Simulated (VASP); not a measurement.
# Al (I4/mmm) in VASP: further runs, part 2 of 2

VASP 6.6.1. Earlier steps stand in the parts before.

### Step 3. Single point, PBEsol

This run uses another cell than the first one, of 15.16 Å³/atom.

INCAR

```
ALGO = Normal
EDIFF = 1E-6
ENCUT = 500
GGA = PS
GGA_COMPAT = False
ISIF = 2
ISMEAR = 0
LASPH = True
LCHARG = False
LREAL = False
LWAVE = False
NBANDS = 8
NELM = 120
PREC = Accurate
SIGMA = 0.15
```

KPOINTS

```
k-points
0
Gamma
  20 20 20
```

POSCAR

```
Al
1.0
    0.0000000000      1.8620616000      2.1858984000
    1.8620616000      0.0000000000      2.1858984000
    1.8620616000      1.8620616000      0.0000000000
Al
1
Direct
    0.0000000000      0.0000000000      0.0000000000
```

Potentials or basis: VASP PAW PBE potentials, release 64 (Al).

Started as:

```
$ cat potpaw_PBE.64/Al/POTCAR > POTCAR
$ mpirun -np 1 vasp_std > vasp.out
```

OUTCAR:

```text
EDIFF = 1E-6
   ENCUT = 500
   GGA = PS
   ISIF = 2
   ISMEAR = 0
   LASPH = True
   LREAL = False
   NELM = 120
   PREC = Accurate

 ion  position               nearest neighbor table
   1  0.000  0.000  0.000-

  LATTYP: Found a body centered tetragonal cell.
 ALAT       =     2.6333527687
 C/A-ratio  =     1.6601637471

  Lattice vectors:

 A1 = (  -1.8620616000,   0.0000000000,   2.1858984000)
 A2 = (   1.8620616000,   0.0000000000,   2.1858984000)
 A3 = (   0.0000000000,   1.8620616000,  -2.1858984000)

[... 443 lines left out ...]

 [... further k-points ...]

------------------------ aborting loop because EDIFF is reached ----------------------------------------

  FORCE on cell =-STRESS in cart. coord.  units (eV):
  Direction    XX          YY          ZZ          XY          YZ          ZX
  --------------------------------------------------------------------------------------
  -------------------------------------------------------------------------------------
  Total        1.2929117      1.2929117     -0.0975770      0.0000000      0.0000000     -0.0000000
  in kB      136.6568472    136.6568472    -10.3135944      0.0000000      0.0000000     -0.0000000
  external PRESSURE =      87.6667000 kB  Pullay stress =       0.0000000 kB

 VOLUME and BASIS-vectors are now :
 -----------------------------------------------------------------------------
  energy-cutoff  :      500.00
  volume of cell :       15.16
      direct lattice vectors                 reciprocal lattice vectors
     0.000000000  1.862061600  2.185898400    -0.268519581  0.268519581  0.228738902
     1.862061600  0.000000000  2.185898400     0.268519581 -0.268519581  0.228738902
     1.862061600  1.862061600  0.000000000     0.268519581  0.268519581 -0.228738902

 POSITION                                       TOTAL-FORCE (eV/Angst)
 -----------------------------------------------------------------------------------
      0.00000      0.00000      0.00000        -0.000000      0.000000      0.000000
 -----------------------------------------------------------------------------------
    total drift:                                0.000000      0.000000     -0.000000

  FREE ENERGIE OF THE ION-ELECTRON SYSTEM (eV)
  ---------------------------------------------------
  free  energy   TOTEN  =        -4.0027057781 eV

  energy  without entropy=       -3.9976966701  energy(sigma->0) =       -4.00020122
```

OSZICAR:

```text
N       E                     dE             d eps       ncg     rms          rms(c)
DAV:   1    -0.261987778146E+01   -0.26199E+01   -0.85294E+02 10312   0.197E+02
DAV:   2    -0.402409349495E+01   -0.14042E+01   -0.13594E+01 14336   0.189E+01
DAV:   3    -0.403107032470E+01   -0.69768E-02   -0.69715E-02 13064   0.145E+00
DAV:   4    -0.403108655409E+01   -0.16229E-04   -0.16230E-04 15472   0.617E-02
DAV:   5    -0.403108659759E+01   -0.43497E-07   -0.42633E-07 13072   0.184E-03    0.154E+00
DAV:   6    -0.401408750803E+01    0.16999E-01   -0.17263E-03 12904   0.169E-01    0.870E-01
DAV:   7    -0.400272464632E+01    0.11363E-01   -0.47013E-03 12896   0.271E-01    0.190E-01
DAV:   8    -0.400270619798E+01    0.18448E-04   -0.22285E-05 15648   0.312E-02    0.258E-02
DAV:   9    -0.400270577809E+01    0.41989E-06   -0.23199E-07 12680   0.232E-03
   1 F= -.40027058E+01 E0= -.40002012E+01  d E =-.500911E-02
```

stdout:

```text
POSCAR found type information on POSCAR Al
 POSCAR found :  1 types and       1 ions
 scaLAPACK will be used
 -----------------------------------------------------------------------------
|                                                                             |
|                                                                             |
|     You enforced a specific xc type in the INCAR file but a different       |
|     I HOPE YOU KNOW WHAT YOU ARE DOING!                                     |
|                                                                             |
 -----------------------------------------------------------------------------

 LDA part: xc-table for (Slater+PW92), standard interpolation
 POSCAR, INCAR and KPOINTS ok, starting setup
 FFT: planning ... GRIDC
 FFT: planning ... GRID_SOFT
 FFT: planning ... GRID
 WAVECAR not read
 entering main loop
```

Run time: 33 s. Hardware: 1 thread of Intel Xeon (Emerald Rapids), shared host; peak memory 0.17 GiB.

Results:

```
Free energy            : -4.0027 eV
Pressure               : 8.8 GPa
Band gap on the k mesh : zero (an odd number of electrons rules out a gap without spin polarisation)
```

Stress tensor (GPa, compression positive):
```
13.67  0.00  0.00
 0.00 13.67  0.00
 0.00  0.00 -1.03
```

Levels at points of the mesh, in eV from the Fermi level:
```tsv
k point	band 1	band 2	band 3	band 4	band 5
(0.00, 0.00, 0.00)	-11.71	12.11	14.07	14.07	15.29
(0.50, 0.00, 0.00)	-4.87	-4.37	9.43	9.58	13.88
(0.50, 0.50, 0.00)	-4.50	-3.78	6.66	8.23	8.23
(0.50, 0.00, 0.50)	-2.21	-0.49	4.64	4.96	5.83
```

Caveat: the stress differs along the axes, from -1 to 14 GPa; the PAW data sets were made with another functional, which shifts forces and pressure a little.

### Step 4. Single point, PBEsol (strain +0.080 along x and y, -0.040 along z)

INCAR

```
PREC = Accurate ; ENCUT = 500
EDIFF = 1E-6 ; ISMEAR = 0
SIGMA = 0.15 ; LREAL = False
LASPH = True ; NELM = 120
ALGO = Normal ; ISIF = 2
LWAVE = False ; LCHARG = False
GGA = PS ; NBANDS = 8
GGA_COMPAT = False
```

KPOINTS

```
regular mesh
0
Gamma
  20 20 20
```

POSCAR

```
Al
1.0
    0.0000000000      2.1858984000      1.9430208000
    2.1858984000      0.0000000000      1.9430208000
    2.1858984000      2.1858984000      0.0000000000
Al
1
Direct
    0.0000000000      0.0000000000      0.0000000000
```

Started as:

```
$ cat potpaw_PBE.64/Al/POTCAR > POTCAR
$ mpirun -np 1 vasp_std > vasp.out
```

Wall time 35 s (1 thread of Intel Xeon 8481C, shared host); peak memory 0.19 GiB.

Results (log left out):

```
Free energy            : -4.0126 eV
Pressure               : -7.7 GPa
Band gap on the k mesh : zero (an odd number of electrons rules out a gap without spin polarisation)
```

Stress tensor (GPa, compression positive):
```
-8.82  0.00  0.00
 0.00 -8.82  0.00
 0.00  0.00 -5.36
```

Levels at points of the mesh, in eV from the Fermi level:
```tsv
k point	band 1	band 2	band 3	band 4	band 5
(0.00, 0.00, 0.00)	-10.30	11.80	11.80	12.51	12.83
(0.50, 0.00, 0.00)	-4.13	-4.07	9.05	9.80	10.69
(0.50, 0.50, 0.00)	-1.44	0.03	3.85	3.85	4.47
(0.50, 0.00, 0.50)	-3.08	-2.33	5.52	5.84	6.27
```

Caveat: the cell differs from its parent crystal (strain +0.080 along x and y, -0.040 along z); the cell stands under tension; the PAW data sets were made with another functional, which shifts forces and pressure a little.

### Step 5. Summary

| cell | smearing | gap on the mesh (eV) | pressure (GPa) |
| --- | --- | --- | --- |
| a = 2.810, b = 2.810, c = 2.977 Å, angles 58.0, 58.0, 64.0°, 1 atom | fermi-dirac 0.15 eV | none | -0.6 |
| a = 2.871, b = 2.871, c = 2.633 Å, angles 62.7, 62.7, 54.6°, 1 atom | gaussian 0.15 eV | none | 8.8 |
| a = 2.925, b = 2.925, c = 3.091 Å, angles 58.1, 58.1, 63.8°, 1 atom | gaussian 0.15 eV | none | -7.7 |

Alike in all rows: task single point; level PBEsol; potentials or basis VASP PAW PBE potentials, release 64 (Al); no spin polarisation; k mesh 20 × 20 × 20; cutoff (eV) 500.

Caveats: the PAW data sets were made with another functional, which shifts forces and pressure a little; the stress differs along the axes, from -3 to 3 GPa (at least some runs); the stress differs along the axes, from -1 to 14 GPa (at least some runs); the cell stands under tension (at least some runs).

Total energies depend on the potentials used, so only differences within one code and one set of settings carry meaning.
